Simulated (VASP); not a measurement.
# B2C3 (P6mm) in VASP: further runs

B2C3 is run at these levels: PBE; tasks: single point, relaxation of cell and atoms.

All numbers are computed with VASP 6.6.1; they aren't measurements. Logs are shortened: lines on timing, memory, paths and dates and some standing lists are left out, and cuts for length are marked.

### 1 The cell of the first run

Symmetry: P6mm, No. 183, hexagonal system. The conventional cell has a = 3.621 Å, b = 3.621 Å, c = 4.531 Å, α = 90.00°, β = 90.00°, γ = 120.00°. Within 2.2 Å of B (site symmetry 3m) lie 1 C at 1.63 Å and 3 B at 2.09 Å. Within 2.2 Å of C (site symmetry 3m) lie 1 B at 1.63 Å and 3 C at 2.09 Å. Within 3.2 Å of C (site symmetry 6mm) lie 6 B at 2.43 Å and 6 C at 2.67 Å.

The cell was generated, and may not be a known phase.

### 2 Single point, PBE, collinear spin

The input, INCAR:

```
PREC = Accurate ; ENCUT = 520
EDIFF = 1E-6 ; ISMEAR = 0
SIGMA = 0.1 ; LREAL = F
LASPH = T ; NELM = 150
ALGO = Normal ; ISIF = 2
LWAVE = F ; LCHARG = F
ISPIN = 2 ; MAGMOM = 0 0 1 1 1
LORBIT = 11 ; GGA = PE
NBANDS = 21
```

The input, KPOINTS:

```
Automatic mesh
0
Gamma
  6 6 4
```

The input, POSCAR:

```
B2C3
1.0
    3.6211794600      0.0000000000      0.0000000000
   -1.8105897300      3.1360334000      0.0000000000
    0.0000000000      0.0000000000      4.5311664900
B C
2 3
Direct
    0.3333333300      0.6666666700      0.3509944500
    0.6666666700      0.3333333300      0.3509944500
    0.3333333300      0.6666666700      0.9919074200
    0.6666666700      0.3333333300      0.9919074200
    0.0000000000      0.0000000000      0.6237499500
```

Potentials or basis: VASP PAW PBE potentials, release 64 (B, C).

Run with:

```sh
$ cat potpaw_PBE.64/B/POTCAR potpaw_PBE.64/C/POTCAR > POTCAR
$ mpirun -np 1 vasp_std > vasp.out
```

OUTCAR:

```text
PREC = Accurate
   ENCUT = 520
   EDIFF = 1E-6
   ISMEAR = 0
   LREAL = F
   LASPH = T
   NELM = 150
   ISIF = 2
   ISPIN = 2
   LORBIT = 11
   GGA = PE

 ion  position               nearest neighbor table
   1  0.333  0.667  0.351-   3 1.63   2 2.09   2 2.09   2 2.09
   2  0.667  0.333  0.351-   4 1.63   1 2.09   1 2.09   1 2.09
   3  0.333  0.667  0.992-   1 1.63
   4  0.667  0.333  0.992-   2 1.63
   5  0.000  0.000  0.624-

  LATTYP: Found a hexagonal cell.
 ALAT       =     3.6211794600
 C/A-ratio  =     1.2512957560

  Lattice vectors:

 A1 = (   3.6211794600,   0.0000000000,   0.0000000000)
 A2 = (  -1.8105897300,   3.1360334000,   0.0000000000)
 A3 = (   0.0000000000,   0.0000000000,   4.5311664900)

Analysis of symmetry for initial positions (statically):
=====================================================================
 Subroutine PRICEL returns:
 Original cell was already a primitive cell.

 Routine SETGRP: Setting up the symmetry group for a
 hexagonal supercell.

 Subroutine GETGRP returns: Found 12 space group operations
 (whereof 12 operations were pure point group operations)
 out of a pool of 24 trial point group operations.

The static configuration has the point symmetry C_6v.

Analysis of symmetry for dynamics (positions and initial velocities):
=====================================================================
 Subroutine PRICEL returns:
 Original cell was already a primitive cell.

 Routine SETGRP: Setting up the symmetry group for a
 hexagonal supercell.

 Subroutine GETGRP returns: Found 12 space group operations
 (whereof 12 operations were pure point group operations)
 out of a pool of 24 trial point group operations.

The dynamic configuration has the point symmetry C_6v.

Analysis of structural, dynamic, and magnetic symmetry:
=====================================================================
 Subroutine PRICEL returns:
 Original cell was already a primitive cell.

 Routine SETGRP: Setting up the symmetry group for a
 hexagonal supercell.

 Subroutine GETGRP returns: Found 12 space group operations
 (whereof 12 operations were pure point group operations)
 out of a pool of 24 trial point group operations.

The overall configuration has the point symmetry C_6v.

 Subroutine INISYM returns: Found 12 space group operations
 (whereof 12 operations are pure point group operations),
 and found     1 'primitive' translations

----------------------------------------------------------------------------------------

[... 127 lines left out ...]
  energy-cutoff  :      520.00
  volume of cell :       51.46
 maximum number of plane-waves:      1432
 NGX is ok and might be reduce to    28

 number of electron      17.9999999 magnetization       0.0002140

 number of electron      17.9999999 magnetization      -0.0000469

 Free energy of the ion-electron system (eV)
  ---------------------------------------------------
  ext. energy  EPLUGINS =         0.00000000
  ---------------------------------------------------
  free energy    TOTEN  =       -26.90902417 eV

  energy without entropy =      -26.90622244  energy(sigma->0) =      -26.90762331

 E-fermi :   3.1949     XC(G=0): -10.5848

 val. band max:        3.1003159742   @ k =   0.1667   0.1667   0.2500
 cond. band min:       3.3182809927   @ k =   0.3333   0.0000   0.0000
 fundamental gap:      0.2179650186
 Fermi energy:         3.1948993654

 spin component 1

 k-point     1 :       0.0000    0.0000    0.0000
  band No.  band energies     occupation
      1     -11.3836      1.00000
      2      -6.4500      1.00000
      3      -3.9378      1.00000
      4      -2.5596      1.00000
      5      -0.0530      1.00000
      6      -0.0530      1.00000
[... 493 lines left out ...]
     20      15.4376      0.00000
     21      15.4764      0.00000
 Fermi energy:         3.1948993654

 spin component 2

 k-point     1 :       0.0000    0.0000    0.0000
  band No.  band energies     occupation
      1     -11.3836      1.00000
      2      -6.4500      1.00000
      3      -3.9378      1.00000
      4      -2.5596      1.00000
      5      -0.0530      1.00000
      6      -0.0530      1.00000
[... 493 lines left out ...]
     20      15.4376      0.00000
     21      15.4764      0.00000

------------------------ aborting loop because EDIFF is reached ----------------------------------------

  FORCE on cell =-STRESS in cart. coord.  units (eV):
  Direction    XX          YY          ZZ          XY          YZ          ZX
  --------------------------------------------------------------------------------------
  -------------------------------------------------------------------------------------
  Total      -14.1820479    -14.1820478     -4.5254392     -0.0000000      0.0000000     -0.0000000
  in kB     -441.5793765   -441.5793753   -140.9063508     -0.0000000      0.0000000     -0.0000000
  external PRESSURE =    -341.3550342 kB  Pullay stress =       0.0000000 kB

 VOLUME and BASIS-vectors are now :
 -----------------------------------------------------------------------------
  energy-cutoff  :      520.00
  volume of cell :       51.46
      direct lattice vectors                 reciprocal lattice vectors
     3.621179460  0.000000000  0.000000000     0.276153118  0.159437077  0.000000000
    -1.810589730  3.136033400  0.000000000     0.000000000  0.318874155  0.000000000
     0.000000000  0.000000000  4.531166490     0.000000000  0.000000000  0.220693723

 POSITION                                       TOTAL-FORCE (eV/Angst)
 -----------------------------------------------------------------------------------
     -0.00000      2.09069      1.59041        -0.000000      0.000000      0.214431
      1.81059      1.04534      1.59041        -0.000000     -0.000000      0.214431
     -0.00000      2.09069      4.49450         0.000000     -0.000000      0.999952
      1.81059      1.04534      4.49450        -0.000000     -0.000000      0.999952
      0.00000      0.00000      2.82631         0.000000     -0.000000     -2.428765
 -----------------------------------------------------------------------------------
    total drift:                                0.000000      0.000000     -0.000175

  FREE ENERGIE OF THE ION-ELECTRON SYSTEM (eV)
  ---------------------------------------------------
  free  energy   TOTEN  =       -26.9090241717 eV

  energy  without entropy=      -26.9062224385  energy(sigma->0) =      -26.90762331

 total charge

# of ion       s       p       d       tot
------------------------------------------
    1        0.671   0.947   0.000   1.618
    2        0.671   0.947   0.000   1.618
    3        0.929   1.196   0.000   2.125
    4        0.929   1.196   0.000   2.125
    5        1.078   0.905   0.000   1.983
--------------------------------------------------
tot          4.278   5.191   0.000   9.469

 magnetization (x)

# of ion       s       p       d       tot
------------------------------------------
    1        0.000   0.000   0.000   0.000
    2        0.000   0.000   0.000   0.000
    3       -0.000  -0.000   0.000  -0.000
    4       -0.000  -0.000   0.000  -0.000
    5        0.000  -0.000   0.000  -0.000
--------------------------------------------------
tot          0.000  -0.000   0.000  -0.000
```

OSZICAR:

```text
N       E                     dE             d eps       ncg     rms          rms(c)
DAV:   1     0.287121421331E+02    0.28712E+02   -0.76146E+03  1764   0.740E+02
DAV:   2    -0.242758468225E+02   -0.52988E+02   -0.49218E+02  2427   0.144E+02
DAV:   3    -0.267461770426E+02   -0.24703E+01   -0.24084E+01  2124   0.247E+01
DAV:   4    -0.267633131304E+02   -0.17136E-01   -0.17129E-01  1968   0.249E+00
DAV:   5    -0.267633964848E+02   -0.83354E-04   -0.83353E-04  2067   0.176E-01    0.724E+00
DAV:   6    -0.270141668254E+02   -0.25077E+00   -0.21322E+00  1927   0.672E+00    0.354E+00
DAV:   7    -0.269256967211E+02    0.88470E-01   -0.61327E-01  1927   0.348E+00    0.196E+00
DAV:   8    -0.269043802906E+02    0.21316E-01   -0.14635E-01  1892   0.207E+00    0.582E-01
DAV:   9    -0.269080275947E+02   -0.36473E-02   -0.19492E-02  1917   0.759E-01    0.226E-01
DAV:  10    -0.269087192017E+02   -0.69161E-03   -0.19509E-03  1824   0.238E-01    0.971E-02
DAV:  11    -0.269089336197E+02   -0.21442E-03   -0.25295E-04  1892   0.942E-02    0.606E-02
DAV:  12    -0.269089969388E+02   -0.63319E-04   -0.49857E-05  1834   0.397E-02    0.203E-02
DAV:  13    -0.269090198656E+02   -0.22927E-04   -0.18343E-05  1809   0.227E-02    0.636E-03
DAV:  14    -0.269090232110E+02   -0.33454E-05   -0.32545E-06  1939   0.105E-02    0.298E-03
DAV:  15    -0.269090241717E+02   -0.96076E-06   -0.71799E-07  1400   0.481E-03
   1 F= -.26909024E+02 E0= -.26907623E+02  d E =-.280173E-02  mag=    -0.0000
```

stdout:

```text
POSCAR found type information on POSCAR B C
 POSCAR found :  2 types and       5 ions
 scaLAPACK will be used
 LDA part: xc-table for (Slater+PW92), standard interpolation
 POSCAR, INCAR and KPOINTS ok, starting setup
 FFT: planning ... GRIDC
 FFT: planning ... GRID_SOFT
 FFT: planning ... GRID
 WAVECAR not read
 entering main loop
```

It took 80 s on 1 thread of AMD EPYC 7R43 (Zen 3), shared host; peak memory 0.16 GiB.

Results:

| Property | Result |
| --- | --- |
| Free energy | -26.9090 eV |
| Pressure | -34.1 GPa |
| Largest force | 2.429 eV/Å |
| Band gap on the k mesh | zero (filled and empty bands overlap) |
| Net moment | 0.00 μB per cell |
| Valence electrons inside the program's atomic spheres | B 1.62; C 2.12, 1.98 (each value once) |

Forces on the atoms (eV/Å):
```
B    0.000  0.000  0.214
B    0.000  0.000  0.214
C    0.000  0.000  1.000
C    0.000  0.000  1.000
C    0.000  0.000 -2.429
```

Stress tensor (GPa, compression positive):
```
-44.16   0.00   0.00
  0.00 -44.16   0.00
  0.00   0.00 -14.09
```

Caveat: the stress differs along the axes, from -44 to -14 GPa; forces of over 1 eV/Å act on the atoms, so gaps and moduli don't describe the material at rest.

### 3 Single point, PBE

This run uses another cell than the first one, of 8.39 Å³/atom.

The input, INCAR:

```
PREC = Accurate
ENCUT = 520
EDIFF = 1E-6
ISMEAR = 0
SIGMA = 0.1
LREAL = F
LASPH = T
NELM = 80
ALGO = Normal
ISIF = 2
LWAVE = F
LCHARG = F
GGA = PE
NBANDS = 17
```

The input, KPOINTS:

```
Automatic mesh
0
Gamma
  18 18 6
```

The input, POSCAR:

```
B2C3
1.0
    2.7900801196      0.0000000000      0.0000000000
   -1.3950400598      2.4162802622      0.0000000000
    0.0000000000      0.0000000000      6.2260911720
B C
2 3
Direct
    0.3333333333      0.6666666667      0.3588110558
    0.6666666667      0.3333333333      0.3588110558
    0.3333333333      0.6666666667      0.0666695185
    0.6666666667      0.3333333333      0.0666695185
    0.0000000000      0.0000000000      0.4585925416
```

Potentials or basis: VASP PAW PBE potentials, release 64 (B, C).

Run with:

```sh
$ cat potpaw_PBE.64/B/POTCAR potpaw_PBE.64/C/POTCAR > POTCAR
$ mpirun -np 1 vasp_std > vasp.out
```

It took 3 min on 1 thread of AMD EPYC 7R43 (Zen 3), shared host; peak memory 0.18 GiB.

The run converged. Its results:

- Free energy: -33.7349 eV
- Pressure: 0.1 GPa
- Largest force: 0.012 eV/Å
- Band gap on the k mesh: zero (bands 9 and 10 overlap by 2.54 eV)

Forces in eV/Å, atoms in the order of the input:
```
B    0.000  0.000  0.012
B    0.000  0.000  0.012
C    0.000  0.000 -0.010
C    0.000  0.000 -0.010
C    0.000  0.000 -0.003
```

Stress tensor (GPa, compression positive):
```
0.17 0.00 0.00
0.00 0.17 0.00
0.00 0.00 0.05
```

Levels at points of the mesh, in eV from the Fermi level:
| k point | band 7 | band 8 | band 9 | band 10 | band 11 | band 12 |
| --- | --- | --- | --- | --- | --- | --- |
| (0.00, 0.00, 0.00) | -3.43 | -3.04 | -2.18 | -2.18 | 1.51 | 2.77 |
| (0.50, 0.00, 0.00) | -5.80 | -4.13 | -1.08 | 1.56 | 2.98 | 3.27 |
| (0.00, 0.00, 0.50) | -3.42 | -3.42 | -2.18 | -2.18 | 1.51 | 4.93 |
| (0.50, 0.00, 0.50) | -5.68 | -3.94 | -1.29 | 1.50 | 2.68 | 2.90 |

Caveat: this functional lacks dispersion, which binds layers or chains, so the pressure and a relaxed spacing across them are unreliable.

### 4 Relaxation of cell and atoms, PBE

This run uses another cell than the first one, of 8.23 Å³/atom.

The input, INCAR:

```
SYSTEM = B2C3
PREC = Accurate
ENCUT = 600
EDIFF = 1E-6
ISMEAR = 0
SIGMA = 0.1
LREAL = .FALSE.
LASPH = .TRUE.
NELM = 60
ALGO = Normal
ISIF = 3
LWAVE = .FALSE.
LCHARG = .FALSE.
GGA = PE
IBRION = 2
NSW = 100
EDIFFG = -0.01
```

The input, KPOINTS:

```
regular mesh
0
G
  18 18 6
  0 0 0
```

The input, POSCAR:

```
B2C3
1.0
    2.7936021591      0.0000000000      0.0000000000
   -1.3968010795      2.4193304378      0.0000000000
    0.0000000000      0.0000000000      6.0870547318
B C
2 3
Direct
    0.3333333333      0.6666666667      0.3587209546
    0.6666666667      0.3333333333      0.3587209546
    0.3333333333      0.6666666667      0.0632818464
    0.6666666667      0.3333333333      0.0632818464
    0.0000000000      0.0000000000      0.4655480881
```

Run with:

```sh
$ cat potpaw_PBE.64/B/POTCAR potpaw_PBE.64/C/POTCAR > POTCAR
$ mpirun -np 1 vasp_std > vasp.out
```

Run time: 6 min. Hardware: 1 thread of AMD EPYC 7R43 (Zen 3), shared host; peak memory 0.19 GiB.

The run converged. Its results:

```yaml
Free_energy: -33.7399 eV
Relaxed_volume: 8.22 Å³/atom
Relaxed_cell: a = 2.790 Å, b = 2.790 Å, c = 6.096 Å, α = 90.00°, β = 90.00°, γ = 120.00°
Space_group_after_relaxing_to_0.1_Å: P6mm (No. 183)
Energy_gained_by_relaxing: 1.1 meV/atom
Ionic_steps: 6
Pressure_after_relaxing: 0.0 GPa
Band_gap_on_the_k_mesh: zero (bands 9 and 10 overlap by 2.55 eV)
```

The path:
```tsv
step	energy change (eV)	largest force (eV/Å)	pressure (GPa)	volume (Å³)
1	0.0000	0.2143	-0.37	41.14
2	-0.0051	0.0785	0.51	41.03
3	-0.0051	0.0689	0.58	41.02
4	-0.0055	0.0243	-0.54	41.18
5	-0.0056	0.0306	-0.19	41.13
6	-0.0057	0.0013	0.00	41.09
```

Final structure:
```
B C
1.0
     2.78986    0.00000    0.00000
    -1.39493    2.41609    0.00000
     0.00000    0.00000    6.09591
B C
2 3
Direct
  0.33333 0.66667 0.36094
  0.66667 0.33333 0.36094
  0.33333 0.66667 0.06241
  0.66667 0.33333 0.06241
  0.00000 0.00000 0.46285
```

Levels at points of the mesh, in eV from the Fermi level:
| k point | band 5 | band 6 | band 7 | band 8 | band 9 | band 10 | band 11 | band 12 | band 13 |
| --- | --- | --- | --- | --- | --- | --- | --- | --- | --- |
| (0.00, 0.00, 0.00) | -4.71 | -3.43 | -3.43 | -2.98 | -2.18 | -2.18 | 1.52 | 2.77 | 4.94 |
| (0.50, 0.00, 0.00) | -9.19 | -6.17 | -5.82 | -4.17 | -1.07 | 1.56 | 2.99 | 3.31 | 6.16 |
| (0.00, 0.00, 0.50) | -4.71 | -3.93 | -3.43 | -3.43 | -2.19 | -2.19 | 1.52 | 4.93 | 4.93 |
| (0.50, 0.00, 0.50) | -9.19 | -6.18 | -5.67 | -3.92 | -1.32 | 1.49 | 2.62 | 2.89 | 6.21 |

Caveat: this functional lacks dispersion, which binds layers or chains, so the pressure and a relaxed spacing across them are unreliable.

### 5 The runs side by side

```csv
task,spin,cell,k mesh,cutoff (eV),gap on the mesh (eV),pressure (GPa),largest force (eV/Å)
single point,collinear,"a = 3.621, b = 3.621, c = 4.531 Å, angles 90.0, 90.0, 120.0°, 5 atoms, atomic positions A",6 × 6 × 4,520,none,-34.1,2.43
single point,off,"a = 2.790, b = 2.790, c = 6.226 Å, angles 90.0, 90.0, 120.0°, 5 atoms, atomic positions B",18 × 18 × 6,520,none,0.1,0.01
relaxation of cell and atoms,off,"relaxed from a = 2.794, b = 2.794, c = 6.087 Å, angles 90.0, 90.0, 120.0°, 5 atoms, atomic positions C",18 × 18 × 6,600,none,0.0,-
```

Alike in all rows: level PBE; potentials or basis VASP PAW PBE potentials, release 64 (B, C); smearing gaussian 0.1 eV.

Caveats: this functional lacks dispersion, which binds layers or chains, so the pressure and a relaxed spacing across them are unreliable (at least some runs); the stress differs along the axes, from -44 to -14 GPa (at least some runs); forces of over 1 eV/Å act on the atoms, so gaps and moduli don't describe the material at rest (at least some runs).

Absolute energies hang on the potentials; compare differences alone.

The gap in the log of VASP goes by the Fermi energy; the results here count the filled bands.